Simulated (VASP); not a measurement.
# Sn5B2Rh6 in VASP: single point with PBE+U

Aim: the single point of Sn5B2Rh6 with PBE+U.

Program: VASP 6.6.1. These are calculated values, not measurements. Logs are shortened: lines on timing, memory, paths and dates and some standing lists are left out, and cuts for length are marked.

## (1) The cell of the first run

The cell holds a disordered packing, 13 atoms: a = 6.262 Å, b = 7.005 Å, c = 5.850 Å, α = 96.81°, β = 82.57°, γ = 115.23°.

## (2) Single point, PBE+U

INCAR reads:

```
SYSTEM = Sn5B2Rh6
  ALGO = Normal
  EDIFF = 1E-6
  ENCUT = 520
  GGA = PE
  ISIF = 2
  ISMEAR = 1
  LASPH = .True.
  LCHARG = .False.
  LDAU = .True.
  LDAUJ = 0 0 0
  LDAUL = -1 -1 2
  LDAUPRINT = 1
  LDAUTYPE = 2
  LDAUU = 0 0 2
  LMAXMIX = 4
  LREAL = .False.
  LWAVE = .False.
  NBANDS = 95
  NELM = 150
  PREC = Accurate
  SIGMA = 0.15
```

KPOINTS reads:

```
k-points
0
Gamma
  3 3 3
  0 0 0
```

POSCAR reads:

```
Sn5B2Rh6
1.0
    5.8811920000     -2.1297870000     -0.3065080000
   -0.6424070000      6.9718060000      0.2392750000
    0.8075870000     -0.8198910000      5.7351910000
B Sn Rh
2 5 6
Direct
    0.3411552824      0.5021378787      0.6287077069
    0.3420520971      0.4259791483      0.9111624257
    0.6320988319      0.4387948536      0.2378434668
    0.6241550653      0.0904748010      0.6764099335
    0.8510329338      0.8777329673      0.0785410367
    0.0964138598      0.7214466658      0.3269864017
    0.5454004042      0.0511694879      0.1797715208
    0.4966837000      0.7110638371      0.4411130733
    0.7245400409      0.5141189408      0.7885274456
    0.9977429840      0.3160024927      0.9591092450
    0.0228258433      0.9962862303      0.6505244404
    0.2538891456      0.7766841673      0.8650034411
    0.0237321117      0.3416269975      0.4350893078
```

Potentials or basis: VASP PAW PBE potentials, release 64 (B, Sn_d, Rh_pv).

Launch:

```console
$ cat potpaw_PBE.64/B/POTCAR potpaw_PBE.64/Sn_d/POTCAR potpaw_PBE.64/Rh_pv/POTCAR > POTCAR
$ mpirun -np 1 vasp_std > vasp.out
```

OUTCAR:

```text
SYSTEM = Sn5B2Rh6
   EDIFF = 1E-6
   ENCUT = 520
   GGA = PE
   ISIF = 2
   ISMEAR = 1
   LASPH = .True.
   LREAL = .False.
   NELM = 150
   PREC = Accurate

 ion  position               nearest neighbor table
   1  0.341  0.502  0.629-   8 1.78   2 1.80  13 2.21  12 2.45   9 2.65  10 2.68   3 2.85
   2  0.342  0.426  0.911-   1 1.80  10 1.95   9 2.24   3 2.77
   3  0.632  0.439  0.238-   8 2.52   7 2.52   9 2.68   2 2.77   6 2.81   1 2.85   5 2.99  10 3.00
                            13 3.19   9 3.29   4 3.73
   4  0.624  0.090  0.676-  12 2.64   8 2.68  13 2.70   9 2.77  10 2.82  11 2.82   7 2.95   7 2.97
                            11 3.56   5 3.64   3 3.73
   5  0.851  0.878  0.079-   7 2.65  11 2.67   9 2.76   8 2.82   6 2.84  10 2.95  12 2.99   3 2.99
                            13 3.47  11 3.54   4 3.64
   6  0.096  0.721  0.327-  13 2.64  11 2.68   8 2.71  12 2.77   3 2.81   5 2.84   7 2.88  10 3.24
                            12 3.35   9 3.35
   7  0.545  0.051  0.180-   3 2.52   5 2.65  12 2.73   8 2.87  10 2.88   6 2.88   4 2.95   4 2.97
                            13 3.25
   8  0.497  0.711  0.441-   1 1.78   3 2.52   4 2.68   6 2.71   5 2.82  12 2.83   7 2.87  13 2.99
                             9 3.34  11 3.35
   9  0.725  0.514  0.789-   2 2.24   1 2.65   3 2.68   5 2.76   4 2.77  10 2.94  12 3.09  13 3.10
                            11 3.23   3 3.29   8 3.34   6 3.35
  10  0.998  0.316  0.959-   2 1.95   1 2.68  11 2.75  13 2.79   4 2.82   7 2.88   9 2.94   5 2.95
                             3 3.00  12 3.01  13 3.07   6 3.24
  11  0.023  0.996  0.651-   5 2.67   6 2.68  10 2.75   4 2.82  13 2.85  12 2.98   9 3.23   8 3.35
                             5 3.54   4 3.56
  12  0.254  0.777  0.865-   1 2.45   4 2.64   7 2.73   6 2.77   8 2.83  11 2.98   5 2.99  10 3.01
                             9 3.09   6 3.35
  13  0.024  0.342  0.435-   1 2.21   6 2.64   4 2.70  10 2.79  11 2.85   8 2.99  10 3.07   9 3.10
                             3 3.19   7 3.25   5 3.47

  LATTYP: Found a triclinic cell.
 ALAT       =     7.0054277657
 B/A-ratio  =     1.0183590392
 C/A-ratio  =     0.8349976456
 COS(alpha) =     0.0029893408
 COS(beta)  =     0.1186634300
 COS(gamma) =     0.6078014626

  Lattice vectors:

 A1 = (  -0.6424070000,   6.9718060000,   0.2392750000)
 A2 = (   5.2387850000,   4.8420190000,  -0.0672330000)
 A3 = (  -0.8075870000,   0.8198910000,  -5.7351910000)

Analysis of symmetry for initial positions (statically):
=====================================================================
 Subroutine PRICEL returns:
 Original cell was already a primitive cell.

 Routine SETGRP: Setting up the symmetry group for a
 triclinic supercell.

 Subroutine GETGRP returns: Found  1 space group operations
 (whereof  1 operations were pure point group operations)
 out of a pool of  2 trial point group operations.

The static configuration has the point symmetry C_1 .

Analysis of symmetry for dynamics (positions and initial velocities):
=====================================================================
 Subroutine PRICEL returns:
 Original cell was already a primitive cell.

 Routine SETGRP: Setting up the symmetry group for a
 triclinic supercell.

 Subroutine GETGRP returns: Found  1 space group operations
 (whereof  1 operations were pure point group operations)
 out of a pool of  2 trial point group operations.

The dynamic configuration has the point symmetry C_1 .

 Subroutine INISYM returns: Found  1 space group operations
 (whereof  1 operations are pure point group operations),
 and found     1 'primitive' translations

----------------------------------------------------------------------------------------

                                     Primitive cell

  volume of cell :     229.6170

  direct lattice vectors                    reciprocal lattice vectors
     5.881192000 -2.129787000 -0.306508000     0.174990584  0.016887085 -0.022226732
    -0.642407000  6.971806000  0.239275000     0.054290565  0.147973742  0.013509225
     0.807587000 -0.819891000  5.735191000     0.007087059 -0.005271035  0.172610626

  length of vectors
     6.262456320  7.005427766  5.849515691     0.177203007  0.158196690  0.172836450

  position of ions in fractional coordinates (direct lattice)
     0.341155282  0.502137879  0.628707707
     0.342052097  0.425979148  0.911162426
[... 58 lines left out ...]
 -0.000000  0.333333 -0.000000      2.000000
  0.333333  0.333333  0.000000      2.000000
 -0.333333  0.333333 -0.000000      2.000000
 -0.000000 -0.000000  0.333333      2.000000
  0.333333 -0.000000  0.333333      2.000000
 -0.333333  0.000000  0.333333      2.000000
 -0.000000  0.333333  0.333333      2.000000
  0.333333  0.333333  0.333333      2.000000
 -0.333333  0.333333  0.333333      2.000000
  0.000000 -0.333333  0.333333      2.000000
  0.333333 -0.333333  0.333333      2.000000
 -0.333333 -0.333333  0.333333      2.000000
   k-points           NKPTS =     14   k-points in BZ     NKDIM =     14   number of bands    NBANDS=     95
   number of dos      NEDOS =    301   number of ions     NIONS =     13
   total plane-waves  NPLWV = 124416
   dimension x,y,z NGX =    48 NGY =   54 NGZ =   48
   dimension x,y,z NGXF=    96 NGYF=  108 NGZF=   96
   ions per type =               2   5   6
   NGX,Y,Z   is equivalent  to a cutoff of  12.74, 12.81, 13.64 a.u.
   NGXF,Y,Z  is equivalent  to a cutoff of  25.48, 25.63, 27.28 a.u.
 SYSTEM =  Sn5B2Rh6
   PREC   = accura    normal or accurate (medium, high low for compatibility)
   ISTART =      0    job   : 0-new  1-cont  2-samecut
   ICHARG =      2    charge: 1-file 2-atom 10-const
   ISPIN  =      1    spin polarized calculation?
   LNONCOLLINEAR =      F non collinear calculations
   LSORBIT =      F    spin-orbit coupling
   LASPH  =      T    aspherical Exc in radial PAW
   ENCUT  =  520.0 eV  38.22 Ry    6.18 a.u.  11.64 13.03 10.88*2*pi/ulx,y,z
   NELM   =    150;   NELMIN=  2; NELMDL= -5     # of ELM steps
   EDIFF  = 0.1E-05   stopping-criterion for ELM
   LREAL  =      F    real-space projection
   EDIFFG = 0.1E-04   stopping-criterion for IOM
   NSW    =      0    number of steps for IOM
   IBRION =     -1    ionic relax: 0-MD 1-quasi-New 2-CG
   NFREE  =      0    steps in history (QN), initial steepest desc. (CG)
   ISIF   =      2    stress and relaxation
   ISYM   =      2    0-nonsym 1-usesym 2-fastsym
   POTIM  = 0.5000    time-step for ionic-motion
   TEBEG  =    0.0;   TEEND  =   0.0 temperature during run
   PSTRESS=    0.0 pullay stress
   NELECT =     166.0000    total number of electrons
   NUPDOWN=      -1.0000    fix difference up-down
   EMIN   =  10.00;   EMAX   =-10.00  energy-range for DOS
   EFERMI =   0.00;   METHOD = LEGACY
   ISMEAR =     1;   SIGMA  =   0.15  broadening in eV -4-tet -1-fermi 0-gaus
   EFERMI_NEDOS =   21; number of points for ismear=-14 and -15
   IALGO  =     38    algorithm
   IMIX   =      4    mixing-type and parameters
     AMIX     =   0.40;   BMIX     =  1.00
     AMIX_MAG =   1.60;   BMIX_MAG =  1.00
  volume/ion in A,a.u.               =      17.66       119.19
  Fermi-wavevector in a.u.,A,eV,Ry     =   1.469297  2.776568 29.372702  2.158833
  Thomas-Fermi vector in A             =   2.584691
   LORBIT       =      0    0 simple, 1 ext, 2 COOP (PROOUT), +10 PAW based schemes
 LDA+U is selected, type is set to LDAUTYPE =  2
   angular momentum for each species LDAUL =    -1   -1    2
   U (eV)           for each species LDAUU =   0.0  0.0  2.0
   J (eV)           for each species LDAUJ =   0.0  0.0  0.0
   GGA     = PE    functional components
   LHFCALC =     F    Hartree Fock is set to
   AEXX    =    0.0000 exact exchange contribution
   IVDW    =     0    specifies the selected vdW correction
   LEPSILON=     F    determine dielectric tensor
   LRPA    =     F    only Hartree local field effects (RPA)
 non-spin polarized calculation
 Methfessel and Paxton  Order N= 1 SIGMA  =   0.15
  energy-cutoff  :      520.00
  volume of cell :      229.62
 maximum number of plane-waves:      6194
 NGX is ok and might be reduce to    48

atom =   8  type =  3  l = 2

 onsite density matrix

spin component  1
[... 182 lines left out ...]
  o =  0.6703  v =  0.3368  0.0858 -0.8290 -0.3449  0.2704  0.0000  0.0000  0.0000  0.0000  0.0000      0.0000  0.0000  0.0000  0.0000  0.0000  0.0000  0.0000  0.0000  0.0000  0.0000
  o =  0.6703  v =  0.0000  0.0000  0.0000  0.0000  0.0000  0.3368  0.0858 -0.8290 -0.3449  0.2704      0.0000  0.0000  0.0000  0.0000  0.0000  0.0000  0.0000  0.0000  0.0000  0.0000
  o =  0.7094  v =  0.3197  0.2761  0.3067  0.2763  0.8070  0.0000  0.0000  0.0000  0.0000  0.0000      0.0000  0.0000  0.0000  0.0000  0.0000  0.0000  0.0000  0.0000  0.0000  0.0000
  o =  0.7094  v =  0.0000  0.0000  0.0000  0.0000  0.0000  0.3197  0.2761  0.3067  0.2763  0.8070      0.0000  0.0000  0.0000  0.0000  0.0000  0.0000  0.0000  0.0000  0.0000  0.0000
  o =  0.7420  v = -0.2432 -0.3622 -0.4257  0.7846  0.1133  0.0000  0.0000  0.0000  0.0000  0.0000      0.0000  0.0000  0.0000  0.0000  0.0000  0.0000  0.0000  0.0000  0.0000  0.0000
  o =  0.7420  v =  0.0000  0.0000  0.0000  0.0000  0.0000 -0.2432 -0.3622 -0.4257  0.7846  0.1133      0.0000  0.0000  0.0000  0.0000  0.0000  0.0000  0.0000  0.0000  0.0000  0.0000
  o =  0.7772  v =  0.0000  0.0000  0.0000  0.0000  0.0000  0.7428 -0.6273  0.1631  0.0521 -0.1595      0.0000  0.0000  0.0000  0.0000  0.0000  0.0000  0.0000  0.0000  0.0000  0.0000
  o =  0.7772  v =  0.7428 -0.6273  0.1631  0.0521 -0.1595  0.0000  0.0000  0.0000  0.0000  0.0000      0.0000  0.0000  0.0000  0.0000  0.0000  0.0000  0.0000  0.0000  0.0000  0.0000
  o =  0.8082  v = -0.4166 -0.6259  0.1045 -0.4318  0.4873  0.0000  0.0000  0.0000  0.0000  0.0000      0.0000  0.0000  0.0000  0.0000  0.0000  0.0000  0.0000  0.0000  0.0000  0.0000
  o =  0.8082  v =  0.0000  0.0000  0.0000  0.0000  0.0000 -0.4166 -0.6259  0.1045 -0.4318  0.4873      0.0000  0.0000  0.0000  0.0000  0.0000  0.0000  0.0000  0.0000  0.0000  0.0000

 number of electron     166.0000007 magnetization

 Free energy of the ion-electron system (eV)
  ---------------------------------------------------
  ext. energy  EPLUGINS =         0.00000000
  ---------------------------------------------------
  free energy    TOTEN  =       -61.19948945 eV

  energy without entropy =      -61.20338295  energy(sigma->0) =      -61.20078728

 E-fermi :   9.0752     XC(G=0): -11.7720

 val. band max:        9.0552046941   @ k =   0.3333  -0.3333   0.3333
 cond. band min:       9.1159587149   @ k =   0.3333  -0.3333   0.3333
 fundamental gap:      0.0607540208
 Fermi energy:         9.0752076788

 k-point     1 :       0.0000    0.0000    0.0000
  band No.  band energies     occupation
      1     -37.3122      2.00000
      2     -37.1101      2.00000
      3     -36.9381      2.00000
      4     -36.6835      2.00000
      5     -36.6647      2.00000
      6     -36.6018      2.00000
[... 1361 lines left out ...]
     94      12.5745      0.00000
     95      12.9786      0.00000

------------------------ aborting loop because EDIFF is reached ----------------------------------------

  FORCE on cell =-STRESS in cart. coord.  units (eV):
  Direction    XX          YY          ZZ          XY          YZ          ZX
  --------------------------------------------------------------------------------------
  -------------------------------------------------------------------------------------
  Total       -3.6845240     10.8511408      2.3899421      1.7573902     -2.5745511     -1.4043745
  in kB      -25.7091593     75.7149925     16.6760762     12.2623774    -17.9642051     -9.7991729
  external PRESSURE =      22.2273031 kB  Pullay stress =       0.0000000 kB

 VOLUME and BASIS-vectors are now :
 -----------------------------------------------------------------------------
  energy-cutoff  :      520.00
  volume of cell :      229.62
      direct lattice vectors                 reciprocal lattice vectors
     5.881192000 -2.129787000 -0.306508000     0.174990584  0.016887085 -0.022226732
    -0.642407000  6.971806000  0.239275000     0.054290565  0.147973742  0.013509225
     0.807587000 -0.819891000  5.735191000     0.007087059 -0.005271035  0.172610626

 POSITION                                       TOTAL-FORCE (eV/Angst)
 -----------------------------------------------------------------------------------
      2.19156      2.25875      3.62134        -1.988104     -2.560371      3.263761
      2.47387      1.49429      5.22277         0.922634     -0.061183     -0.978183
      3.62769      1.51795      1.27533        -0.892274      0.803112     -0.039179
      4.15891     -1.25313      3.70968         0.405474      0.411327      0.226585
      4.50465      4.24247      0.39962         1.970251      0.098895     -1.721218
      0.36764      4.55635      2.01840         0.941182     -0.500822      1.204289
      3.31991     -0.95224      0.87610        -1.555044     -1.284738     -0.145279
      2.82054      3.53790      2.54777         1.457669      2.850519     -1.734988
      4.56769      1.39472      4.42329        -1.801041      0.156911     -0.056058
      6.43948     -0.70824      5.27047         0.806166      1.029693     -0.297247
      0.01958      6.36394      3.96227        -0.225529     -0.220347     -0.296745
      1.69279      4.16495      5.06898        -0.673168     -0.754700     -0.046026
      0.27148      1.97449      2.56979         0.631783      0.031704      0.620286
 -----------------------------------------------------------------------------------
    total drift:                                0.000459     -0.000587     -0.000523

  FREE ENERGIE OF THE ION-ELECTRON SYSTEM (eV)
  ---------------------------------------------------
  free  energy   TOTEN  =       -61.1994894502 eV

  energy  without entropy=      -61.2033829536  energy(sigma->0) =      -61.20078728
```

Wall time 6.8 min (1 thread of AMD EPYC 7R13 (Zen 3), shared host); peak memory 0.44 GiB.

What came out:

```
Free energy            : -61.1995 eV
Pressure               : 2.2 GPa
Largest force          : 4.600 eV/Å
Band gap on the k mesh : zero (bands 83 and 84 overlap by 0.15 eV)
```

Forces in eV/Å, atoms in the order of the input:
```
B   -1.988 -2.560  3.264
B    0.923 -0.061 -0.978
Sn  -0.892  0.803 -0.039
Sn   0.405  0.411  0.227
Sn   1.970  0.099 -1.721
Sn   0.941 -0.501  1.204
Sn  -1.555 -1.285 -0.145
Rh   1.458  2.851 -1.735
Rh  -1.801  0.157 -0.056
Rh   0.806  1.030 -0.297
Rh  -0.226 -0.220 -0.297
Rh  -0.673 -0.755 -0.046
Rh   0.632  0.032  0.620
```

Stress tensor (GPa, compression positive):
```
-2.57  1.23 -0.98
 1.23  7.57 -1.80
-0.98 -1.80  1.67
```

Eigenvalues of the final occupation matrices:
```csv
site,spin,trace,eigenvalues
site 8 d,1,3.82,0.72 0.75 0.76 0.77 0.83
site 8 d,2,3.82,0.72 0.75 0.76 0.77 0.83
site 9 d,1,3.69,0.67 0.72 0.73 0.78 0.79
site 9 d,2,3.69,0.67 0.72 0.73 0.78 0.79
site 10 d,1,3.70,0.69 0.71 0.75 0.76 0.79
site 10 d,2,3.70,0.69 0.71 0.75 0.76 0.79
site 11 d,1,3.71,0.65 0.72 0.74 0.79 0.81
site 11 d,2,3.71,0.65 0.72 0.74 0.79 0.81
site 12 d,1,3.71,0.68 0.71 0.74 0.79 0.80
site 12 d,2,3.71,0.68 0.71 0.74 0.79 0.80
site 13 d,1,3.71,0.67 0.71 0.74 0.78 0.81
site 13 d,2,3.71,0.67 0.71 0.74 0.78 0.81
```

Caveat: the k points lie up to 0.37 Å⁻¹ apart; spin-orbit coupling is left out, which moves the levels of the heavy elements; U without spin polarisation on a metal has little footing; the U is typed as a test and isn't derived for this compound.

The gap in the log of VASP goes by the Fermi energy; the results here count the filled bands.